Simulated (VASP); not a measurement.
# P in VASP: further runs

The runs below take P through single point, with r2SCAN.

All numbers are computed with VASP 6.6.1; they aren't measurements. Logs are shortened: lines on timing, memory, paths and dates and some standing lists are left out, and cuts for length are marked.

## 1. The cell of the first run

The cell holds a slab with vacuum, 4 atoms: a = 3.299 Å, b = 34.989 Å, c = 4.567 Å, α = 90.00°, β = 90.00°, γ = 90.00°.

## 2. Single point, r2SCAN (uniaxial strain along c: -1.5 %, then relaxed in part)

POSCAR

```
P
1.0
    3.2991045929      0.0000000000      0.0000000000
    0.0000000000     34.9893785232      0.0000000000
    0.0000000000      0.0000000000      4.5665861323
P
4
Direct
    0.0000000000      0.9701092877      0.5894116230
    0.0000000000      0.0298907123      0.4105883770
    0.5000000000      0.0298907123      0.0894116230
    0.5000000000      0.9701092877      0.9105883770
```

INCAR.step1

```
PREC     = Accurate       # precision mode
ENCUT    = 520            # plane-wave cutoff, eV
ISMEAR   = 0              # smearing method
SIGMA    = 0.02           # smearing width, eV
LREAL    = False          # projectors in reciprocal space
LASPH    = True           # aspherical terms in the spheres
NELM     = 60             # most SCF steps
NBANDS   = 18             # bands
GGA      = PE             # functional
ALGO     = Normal         # electronic algorithm
EDIFF    = 1E-4           # SCF threshold, eV
LWAVE    = True           # write WAVECAR
LCHARG   = False          # write CHGCAR
```

INCAR.step2

```
PREC     = Accurate       # precision mode
ENCUT    = 520            # plane-wave cutoff, eV
EDIFF    = 1E-6           # SCF threshold, eV
ISMEAR   = 0              # smearing method
SIGMA    = 0.02           # smearing width, eV
LREAL    = False          # projectors in reciprocal space
LASPH    = True           # aspherical terms in the spheres
NELM     = 60             # most SCF steps
ALGO     = Normal         # electronic algorithm
ISIF     = 2              # what is computed and relaxed
LWAVE    = False          # write WAVECAR
LCHARG   = False          # write CHGCAR
METAGGA  = R2SCAN         # meta-GGA
LMIXTAU  = True         
NBANDS   = 18             # bands
ISTART   = 1
```

KPOINTS

```
regular mesh
0
Gamma
  8 1 6
```

Potentials or basis: VASP PAW PBE potentials, release 64 (P).

Command:

```sh
> cat potpaw_PBE.64/P/POTCAR > POTCAR
> cp INCAR.step1 INCAR
> mpirun -np 1 vasp_std > vasp.out
> cp INCAR.step2 INCAR
> mpirun -np 1 vasp_std > vasp.out
```

OUTCAR:

```text
PREC = Accurate
   ENCUT = 520
   EDIFF = 1E-6
   ISMEAR = 0
   LREAL = False
   LASPH = True
   NELM = 60
   ISIF = 2
   METAGGA = R2SCAN
   ISTART = 1

 ion  position               nearest neighbor table
   1  0.000  0.970  0.589-   4 2.21   4 2.21   2 2.25
   2  0.000  0.030  0.411-   3 2.21   3 2.21   1 2.25
   3  0.500  0.030  0.089-   2 2.21   2 2.21   4 2.25
   4  0.500  0.970  0.911-   1 2.21   1 2.21   3 2.25

  LATTYP: Found a simple orthorhombic cell.
 ALAT       =     3.2991045929
 B/A-ratio  =     1.3841895592
 C/A-ratio  =    10.6057196848

  Lattice vectors:

 A1 = (  -3.2991045929,   0.0000000000,   0.0000000000)
 A2 = (   0.0000000000,   0.0000000000,   4.5665861323)
 A3 = (   0.0000000000,  34.9893785232,   0.0000000000)

Analysis of symmetry for initial positions (statically):
=====================================================================
 Subroutine PRICEL returns:
 Original cell was already a primitive cell.

 Routine SETGRP: Setting up the symmetry group for a
 simple orthorhombic supercell.

 Subroutine GETGRP returns: Found  8 space group operations
 (whereof  4 operations were pure point group operations)
 out of a pool of  8 trial point group operations.

The static configuration has the point symmetry C_2h.
 The point group associated with its full space group is D_2h.

Analysis of symmetry for dynamics (positions and initial velocities):
=====================================================================
 Subroutine PRICEL returns:
 Original cell was already a primitive cell.

 Routine SETGRP: Setting up the symmetry group for a
 simple orthorhombic supercell.

 Subroutine GETGRP returns: Found  8 space group operations
 (whereof  4 operations were pure point group operations)
 out of a pool of  8 trial point group operations.

The dynamic configuration has the point symmetry C_2h.
 The point group associated with its full space group is D_2h.

 Subroutine INISYM returns: Found  8 space group operations
 (whereof  4 operations are pure point group operations),
 and found     1 'primitive' translations

----------------------------------------------------------------------------------------

                                     Primitive cell

  volume of cell :     527.1376

  direct lattice vectors                    reciprocal lattice vectors
     3.299104593  0.000000000  0.000000000     0.303112548  0.000000000  0.000000000
     0.000000000 34.989378523  0.000000000     0.000000000  0.028580102  0.000000000
     0.000000000  0.000000000  4.566586132     0.000000000  0.000000000  0.218981964

  length of vectors
     3.299104593 34.989378523  4.566586132     0.303112548  0.028580102  0.218981964

  position of ions in fractional coordinates (direct lattice)
     0.000000000  0.970109288  0.589411623
     0.000000000  0.029890712  0.410588377
     0.500000000  0.029890712  0.089411623
     0.500000000  0.970109288  0.910588377

  ion indices of the primitive-cell ions
   primitive index   ion index
                 1           1
                 2           2
                 3           3
                 4           4

----------------------------------------------------------------------------------------

 KPOINTS: regular mesh

Automatic generation of k-mesh.
 Grid dimensions read from file:
 generate k-points for:    8    1    6

 Generating k-lattice:

  Cartesian coordinates                     Fractional coordinates (reciprocal lattice)
     0.037889069  0.000000000  0.000000000     0.125000000  0.000000000  0.000000000
     0.000000000  0.028580102  0.000000000     0.000000000  1.000000000  0.000000000
     0.000000000  0.000000000  0.036496994     0.000000000  0.000000000  0.166666667

  Length of vectors
     0.037889069  0.028580102  0.036496994

  Shift w.r.t. Gamma in fractional coordinates (k-lattice)
     0.000000000  0.000000000  0.000000000

 Subroutine IBZKPT returns following result:
 ===========================================

 Found     20 irreducible k-points:

 Following reciprocal coordinates:
            Coordinates               Weight
  0.000000  0.000000  0.000000      1.000000
  0.125000  0.000000  0.000000      2.000000
  0.250000  0.000000  0.000000      2.000000
  0.375000  0.000000  0.000000      2.000000
  0.500000  0.000000  0.000000      1.000000
  0.000000  0.000000  0.166667      2.000000
[... 12 lines left out ...]
  0.375000  0.000000  0.500000      2.000000
  0.500000  0.000000  0.500000      1.000000
   k-points           NKPTS =     20   k-points in BZ     NKDIM =     20   number of bands    NBANDS=     18
   number of dos      NEDOS =    301   number of ions     NIONS =      4
   total plane-waves  NPLWV = 272160
   dimension x,y,z NGX =    28 NGY =  270 NGZ =   36
   dimension x,y,z NGXF=    56 NGYF=  540 NGZF=   72
   ions per type =               4
   NGX,Y,Z   is equivalent  to a cutoff of  14.11, 12.83, 13.11 a.u.
   NGXF,Y,Z  is equivalent  to a cutoff of  28.22, 25.66, 26.21 a.u.
 SYSTEM =  unknown system
   PREC   = accura    normal or accurate (medium, high low for compatibility)
   ISTART =      1    job   : 0-new  1-cont  2-samecut
   ICHARG =      0    charge: 1-file 2-atom 10-const
   ISPIN  =      1    spin polarized calculation?
   LNONCOLLINEAR =      F non collinear calculations
   LSORBIT =      F    spin-orbit coupling
   LASPH  =      T    aspherical Exc in radial PAW
   ENCUT  =  520.0 eV  38.22 Ry    6.18 a.u.   6.13 65.06  8.49*2*pi/ulx,y,z
   NELM   =     60;   NELMIN=  2; NELMDL=  0     # of ELM steps
   EDIFF  = 0.1E-05   stopping-criterion for ELM
   LREAL  =      F    real-space projection
   EDIFFG = 0.1E-04   stopping-criterion for IOM
   NSW    =      0    number of steps for IOM
   IBRION =     -1    ionic relax: 0-MD 1-quasi-New 2-CG
   NFREE  =      0    steps in history (QN), initial steepest desc. (CG)
   ISIF   =      2    stress and relaxation
   ISYM   =      2    0-nonsym 1-usesym 2-fastsym
   POTIM  = 0.5000    time-step for ionic-motion
   TEBEG  =    0.0;   TEEND  =   0.0 temperature during run
   PSTRESS=    0.0 pullay stress
   NELECT =      20.0000    total number of electrons
   NUPDOWN=      -1.0000    fix difference up-down
   EMIN   =  10.00;   EMAX   =-10.00  energy-range for DOS
   EFERMI =   0.00;   METHOD = LEGACY
   ISMEAR =     0;   SIGMA  =   0.02  broadening in eV -4-tet -1-fermi 0-gaus
   EFERMI_NEDOS =   21; number of points for ismear=-14 and -15
   IALGO  =     38    algorithm
   IMIX   =      4    mixing-type and parameters
     AMIX     =   0.40;   BMIX     =  1.00
     AMIX_MAG =   1.60;   BMIX_MAG =  1.00
  volume/ion in A,a.u.               =     131.78       889.32
  Fermi-wavevector in a.u.,A,eV,Ry     =   0.550102  1.039543  4.117294  0.302613
  Thomas-Fermi vector in A             =   1.581523
   LORBIT       =      0    0 simple, 1 ext, 2 COOP (PROOUT), +10 PAW based schemes
   METAGGA = R2SCAN    functional components
   LHFCALC =     F    Hartree Fock is set to
   AEXX    =    0.0000 exact exchange contribution
   IVDW    =     0    specifies the selected vdW correction
   LEPSILON=     F    determine dielectric tensor
   LRPA    =     F    only Hartree local field effects (RPA)
 non-spin polarized calculation
 Gauss-broadening in eV      SIGMA  =   0.02
  energy-cutoff  :      520.00
  volume of cell :      527.14
 maximum number of plane-waves:     14274
 NGX is ok and might be reduce to    28

 number of electron      20.0000002 magnetization

 Free energy of the ion-electron system (eV)
  ---------------------------------------------------
  ext. energy  EPLUGINS =         0.00000000
  ---------------------------------------------------
  free energy    TOTEN  =       -35.78629792 eV

  energy without entropy =      -35.78629792  energy(sigma->0) =      -35.78629792

 E-fermi :  -3.4327     XC(G=0):  -1.7318

 val. band max:       -3.5740005076   @ k =   0.0000   0.0000   0.0000
 cond. band min:      -2.5073467389   @ k =   0.0000   0.0000   0.0000
 fundamental gap:      1.0666537686
 Fermi energy:        -3.4326952143

 k-point     1 :       0.0000    0.0000    0.0000
  band No.  band energies     occupation
      1     -19.4521      2.00000
      2     -16.7973      2.00000
      3     -13.1942      2.00000
      4      -9.6262      2.00000
      5      -8.3426      2.00000
      6      -8.3229      2.00000
[... 10 lines left out ...]
     17       1.7070      0.00000
     18       1.8553      0.00000

 k-point     2 :       0.1250    0.0000    0.0000
  band No.  band energies     occupation
      1     -19.2563      2.00000
      2     -16.5920      2.00000
      3     -13.2981      2.00000
      4      -9.4821      2.00000
      5      -8.5650      2.00000
      6      -8.2092      2.00000
[... 10 lines left out ...]
     17       1.9221      0.00000
     18       1.9666      0.00000

 k-point     3 :       0.2500    0.0000    0.0000
  band No.  band energies     occupation
      1     -18.6749      2.00000
      2     -15.9790      2.00000
      3     -13.8559      2.00000
      4      -9.9541      2.00000
      5      -9.2493      2.00000
      6      -9.0977      2.00000
[... 10 lines left out ...]
     17       2.3339      0.00000
     18       2.5648      0.00000

 k-point     4 :       0.3750    0.0000    0.0000
  band No.  band energies     occupation
      1     -17.7305      2.00000
      2     -15.0632      2.00000
      3     -14.9677      2.00000
      4     -11.8570      2.00000
      5      -9.3122      2.00000
      6      -8.7076      2.00000
[... 291 lines left out ...]
      4     -12.3752      2.00000
      5      -9.3351      2.00000
      6      -9.3351      2.00000
[... 10 lines left out ...]
     17       3.3455      0.00000
     18       3.3455      0.00000

 k-point    19 :       0.3750    0.0000    0.5000
  band No.  band energies     occupation
      1     -16.6981      2.00000
      2     -16.6981      2.00000
      3     -13.2213      2.00000
      4     -13.2213      2.00000
      5      -9.5299      2.00000
      6      -9.5299      2.00000
[... 10 lines left out ...]
     17       3.6089      0.00000
     18       3.6089      0.00000

 k-point    20 :       0.5000    0.0000    0.5000
  band No.  band energies     occupation
      1     -16.0959      2.00000
      2     -16.0959      2.00000
      3     -13.9840      2.00000
      4     -13.9840      2.00000
      5      -8.8587      2.00000
      6      -8.8587      2.00000
[... 10 lines left out ...]
     17       3.2755      0.00000
     18       3.2755      0.00000

------------------------ aborting loop because EDIFF is reached ----------------------------------------

  FORCE on cell =-STRESS in cart. coord.  units (eV):
  Direction    XX          YY          ZZ          XY          YZ          ZX
  --------------------------------------------------------------------------------------
  -------------------------------------------------------------------------------------
  Total       -0.3527318     -0.2773025      0.0238258      0.0000000      0.0000000      0.0000000
  in kB       -1.0720899     -0.8428308      0.0724160      0.0000000      0.0000000      0.0000000
  external PRESSURE =      -0.6141683 kB  Pullay stress =       0.0000000 kB

 VOLUME and BASIS-vectors are now :
 -----------------------------------------------------------------------------
  energy-cutoff  :      520.00
  volume of cell :      527.14
      direct lattice vectors                 reciprocal lattice vectors
     3.299104593  0.000000000  0.000000000     0.303112548  0.000000000  0.000000000
     0.000000000 34.989378523  0.000000000     0.000000000  0.028580102  0.000000000
     0.000000000  0.000000000  4.566586132     0.000000000  0.000000000  0.218981964

 POSITION                                       TOTAL-FORCE (eV/Angst)
 -----------------------------------------------------------------------------------
      0.00000     33.94352      2.69160         0.000000      0.062121      0.077976
      0.00000      1.04586      1.87499         0.000000     -0.062121     -0.077976
      1.64955      1.04586      0.40831         0.000000     -0.062121      0.077976
      1.64955     33.94352      4.15828         0.000000      0.062121     -0.077976
 -----------------------------------------------------------------------------------
    total drift:                               -0.000000      0.000000     -0.000000

  FREE ENERGIE OF THE ION-ELECTRON SYSTEM (eV)
  ---------------------------------------------------
  free  energy   TOTEN  =       -35.7862979216 eV

  energy  without entropy=      -35.7862979216  energy(sigma->0) =      -35.78629792
```

Wall time 54 min (1 thread of Intel Xeon 8259CL, shared host); peak memory 0.75 GiB.

Results:

```yaml
Free_energy: -35.7863 eV
Largest_force: 0.100 eV/Å
Band_gap_on_the_k_mesh: 1.07 eV
```

Forces in eV/Å, atoms in the order of the input:
```
P    0.000  0.062  0.078
P    0.000 -0.062 -0.078
P    0.000 -0.062  0.078
P    0.000  0.062 -0.078
```

Levels at points of the mesh, in eV from the valence-band top:
```tsv
k point	band 7	band 8	band 9	band 10	band 11	band 12	band 13	band 14
(0.00, 0.00, 0.00)	-3.73	-2.03	-1.75	0.00	1.07	1.79	2.91	3.55
(0.50, 0.00, 0.00)	-2.89	-2.89	-2.05	-2.05	1.51	1.51	2.43	2.43
(0.00, 0.00, 0.50)	-2.87	-2.87	-1.33	-1.33	2.34	2.34	3.88	3.88
(0.50, 0.00, 0.50)	-4.80	-4.80	-1.21	-1.21	2.63	2.63	4.24	4.24
```

Caveat: the cell differs from its parent crystal (uniaxial strain along c: -1.5 %, then relaxed in part); there is no dipole correction, which matters where the two faces differ; the PAW data sets were made with another functional, which shifts forces and pressure a little.

## 3. Single point, r2SCAN (uniaxial strain along c: -1.5 %)

POSCAR

```
P
1.0
    3.3028243590      0.0000000000      0.0000000000
    0.0000000000     34.9893205398      0.0000000000
    0.0000000000      0.0000000000      4.5665861323
P
4
Direct
    0.0000000000      0.9701265430      0.5914832098
    0.0000000000      0.0298734570      0.4085167902
    0.5000000000      0.0298734570      0.0914832098
    0.5000000000      0.9701265430      0.9085167902
```

INCAR.step1

```
PREC = Accurate
ENCUT = 520
ISMEAR = 0
SIGMA = 0.02
LREAL = False
LASPH = True
NELM = 80
NBANDS = 18
GGA = PE
ALGO = Normal
EDIFF = 1E-4
LWAVE = True
LCHARG = False
```

INCAR.step2

```
PREC = Accurate
ENCUT = 520
EDIFF = 1E-6
ISMEAR = 0
SIGMA = 0.02
LREAL = False
LASPH = True
NELM = 80
ALGO = Normal
ISIF = 2
LWAVE = False
LCHARG = True
METAGGA = R2SCAN
LMIXTAU = True
LELF = True
LVHAR = True
NBANDS = 18
ISTART = 1
```

KPOINTS is that of step 2.

Potentials or basis: VASP PAW PBE potentials, release 64 (P).

Command:

```sh
> cat potpaw_PBE.64/P/POTCAR > POTCAR
> cp INCAR.step1 INCAR
> mpirun -np 1 vasp_std > vasp.out
> cp INCAR.step2 INCAR
> mpirun -np 1 vasp_std > vasp.out
```

It took 52 min on 1 thread of Intel Xeon 8259CL, shared host; peak memory 0.75 GiB.

The run converged. Its results:

```yaml
Free_energy: -35.7850 eV
Largest_force: 0.166 eV/Å
Band_gap_on_the_k_mesh: 1.01 eV
```

Forces on the atoms (eV/Å):
```
P    0.000  0.089 -0.140
P    0.000 -0.089  0.140
P    0.000 -0.089 -0.140
P    0.000  0.089  0.140
```

Levels at points of the mesh, in eV from the valence-band top:
```csv
k point,band 7,band 8,band 9,band 10,band 11,band 12,band 13,band 14
"(0.00, 0.00, 0.00)",-3.86,-2.21,-1.76,0.00,1.01,1.67,2.78,3.55
"(0.50, 0.00, 0.00)",-2.92,-2.92,-2.09,-2.09,1.48,1.48,2.47,2.47
"(0.00, 0.00, 0.50)",-3.03,-3.03,-1.38,-1.38,2.23,2.23,3.88,3.88
"(0.50, 0.00, 0.50)",-4.80,-4.80,-1.24,-1.24,2.52,2.52,4.28,4.28
```

Caveat: the cell differs from its parent crystal (uniaxial strain along c: -1.5 %); there is no dipole correction, which matters where the two faces differ; the PAW data sets were made with another functional, which shifts forces and pressure a little.

(Part 1 of 2 ends here.)
